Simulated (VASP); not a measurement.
Wanted: the native input for a VASP 6.6.1 run.

* Task: single point
* Functional: PBEsol
* Potentials or basis: VASP PAW PBE potentials, release 64 (Ho, O)
* Cutoff: 600 eV
* k mesh: 7 × 7 × 3
* Occupations: gaussian, width 0.05 eV
* Spin: collinear spin, antiferromagnetic start
* Starting moments: [4.0, -4.0, 0.0, 0.0] μB
* Hubbard terms: Ho f U = 7.0 eV
* Dipole correction: no
* Further INCAR settings: ALGO = Normal; EDIFF = 1e-06; NBANDS = 39

The structure of HoO lies in POSCAR:

```
HoO
1.0
    3.0640300800      0.0000000000      0.0000000000
   -1.5320150400      2.6535278900      0.0000000000
    0.0000000000      0.0000000000      5.9806831000
Ho O
2 2
Direct
    0.0000000000      0.0000000000      0.0000000000
    0.0000000000      0.0000000000      0.5000000000
    0.6666666667      0.3333333333      0.2500000000
    0.6666666667      0.3333333333      0.7500000000
```

One way to write it, as run:

INCAR

```
SYSTEM = HoO
PREC     = Accurate       ! precision mode
ENCUT    = 600            ! plane-wave cutoff, eV
EDIFF    = 1E-6           ! SCF threshold, eV
ISMEAR   = 0              ! smearing method
SIGMA    = 0.05           ! smearing width, eV
LREAL    = .FALSE.        ! projectors in reciprocal space
LASPH    = .TRUE.         ! aspherical terms in the spheres
NELM     = 200            ! most SCF steps
ALGO     = Normal         ! electronic algorithm
ISIF     = 2              ! what is computed and relaxed
LWAVE    = .FALSE.        ! write WAVECAR
LCHARG   = .FALSE.        ! write CHGCAR
ISPIN    = 2              ! spin polarisation
MAGMOM   = 4 -4 0 0       ! initial moments
LORBIT   = 11             ! projections on sites
LMAXMIX  = 6              ! l up to which the mixer works
LDAU     = .TRUE.         ! DFT+U
LDAUTYPE = 2            
LDAUL    = 3 -1           ! shell
LDAUU    = 7 0            ! U, eV
LDAUJ    = 0 0          
LDAUPRINT= 1            
GGA      = PS             ! functional
NBANDS   = 39             ! bands
GGA_COMPAT= .FALSE.
```

KPOINTS

```
Automatic mesh
0
G
  7 7 3
  0 0 0
```

Potentials or basis: VASP PAW PBE potentials, release 64 (Ho, O).

Run with:

```sh
$ cat potpaw_PBE.64/Ho/POTCAR potpaw_PBE.64/O/POTCAR > POTCAR
$ mpirun -np 1 vasp_std > vasp.out
```

It gave:

```
Pressure                                              : 23.5 GPa
Band gap on the k mesh                                : zero (filled and empty bands overlap)
Net moment                                            : 0.00 μB per cell
Site moments                                          : Ho +4.16, -4.16; O +0.00 μB
Valence electrons inside the program's atomic spheres : Ho 18.71; O 5.04
```

Caveat: the magnetic or orbital state may not be the lowest; the cell stands under pressure; the PAW data sets were made with another functional, which shifts forces and pressure a little; spin-orbit coupling is left out, which moves the levels of the heavy elements.

It took 6.3 min on 1 thread of Intel(R) Xeon(R) Processor (Emerald Rapids) (shared host), peak memory 0.24 GiB.
